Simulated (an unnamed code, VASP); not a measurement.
**Br in VASP and in the unnamed code**

```
Br
1.0
    -1.44535    1.44535    3.55321
     1.44535   -1.44535    3.55321
     1.44535    1.44535   -3.55321
Br
1
Direct
  0.00000 0.00000 0.00000
```

Alike in both runs: task single point; functional PBE; dispersion D3(BJ); k mesh 22 × 22 × 22; occupations gaussian, width 0.15 eV; no spin polarisation.

|  | VASP | unnamed code |
| --- | --- | --- |
| version | VASP 6.6.1 | unnamed code |
| potentials or method | VASP PAW PBE potentials, release 64 (Br) | scalar-relativistic, plane waves, PAW |
| plane-wave cutoff (eV) | 520 | 420 |
| valence electrons in the cell | 7 | 7 |

The unnamed code gave:

```
gap on the k mesh at the Fermi level (eV)                     : none
pressure (GPa)                                                : -1.6
traceless stress, the component that is largest in VASP (GPa) : 1.62
```

Which values does VASP return?

gap on the k mesh at the Fermi level (eV): none; pressure (GPa): -1.6; traceless stress, the component that is largest in VASP (GPa): 1.61.

A gap of «none» marks a metal or a gap that the smearing closes.

Cost of the runs:

- unnamed code: 5.4 s of wall time on 1 thread of an Intel Xeon 6975P-C (Granite Rapids), started by `dft run input.yaml --threads 1 --pin off --max-ram 2048MiB --backend cpu --events-out ev --progress --plain --runs-dir out`.

Each time is that of a single run on a shared host, so it is rough. A run may also have computed things that aren't shown. The unnamed code was a development build.
